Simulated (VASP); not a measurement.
Set up this calculation in VASP 6.6.1, as the native input.

```
Task                   : single point
Functional             : PBE
Potentials or basis    : VASP PAW PBE potentials, release 64 (Cu, O, In_d)
Cutoff                 : 600 eV
k mesh                 : 2 × 2 × 3, shifted
Occupations            : fermi-dirac, width 0.15 eV
Spin                   : no spin polarisation
Dipole correction      : no
Further INCAR settings : ALGO = Normal; EDIFF = 1e-06; NBANDS = 40
```

The structure of In2CuO4 lies in POSCAR:

```
In2CuO4
1.0
   -1.2359046342      6.5718968404     -0.8260342454
    2.3430397709      5.5487114230      3.2495228353
    1.4980001329     -5.5560239770     -3.0662441367
Cu O In
1 4 2
Direct
    0.7705180000      0.0170440000      0.8716510000
    1.2996410000     -0.0305040000      1.3178360000
    0.8058140000      0.5368140000      1.3862960000
    1.5027490000      0.2501370000      1.3262260000
    1.0578680000      0.7766170000      1.3615550000
    1.1365250000      0.4085790000      0.8784570000
    1.4681930000      0.6624750000      0.8729830000
```

These files were run (other wordings do the same):

INCAR

```
PREC = Accurate
ENCUT = 600
EDIFF = 1E-6
ISMEAR = -1
SIGMA = 0.15
LREAL = F
LASPH = T
NELM = 120
ALGO = Normal
ISIF = 2
LWAVE = F
LCHARG = F
GGA = PE
NBANDS = 40
GGA_COMPAT = F
```

KPOINTS

```
Automatic mesh
0
Gamma
  2 2 3
  0.5 0.5 0
```

Potentials or basis: VASP PAW PBE potentials, release 64 (Cu, O, In_d).

Command:

```console
$ cat potpaw_PBE.64/Cu/POTCAR potpaw_PBE.64/O/POTCAR potpaw_PBE.64/In_d/POTCAR > POTCAR
$ mpirun -np 1 vasp_std > vasp.out
```

It gave:

```json
{"Pressure": "-10.3 GPa", "Largest force": "1.475 eV/Å", "Band gap on the k mesh": "zero (an odd number of electrons rules out a gap without spin polarisation)"}
```

Caveat: the k points lie up to 0.67 Å⁻¹ apart, too coarse for converged energies and pressures of a metal; spin-orbit coupling is left out, which moves the levels of the heavy elements; an odd number of electrons without spin polarisation forces a metal; a magnetic or distorted state may lie lower; semilocal functionals often make such compounds metallic where correlation or magnetic order opens a gap, which also shifts bond lengths.

It took 2.9 min on 1 thread of Intel Xeon 8481C (shared host), peak memory 0.38 GiB.
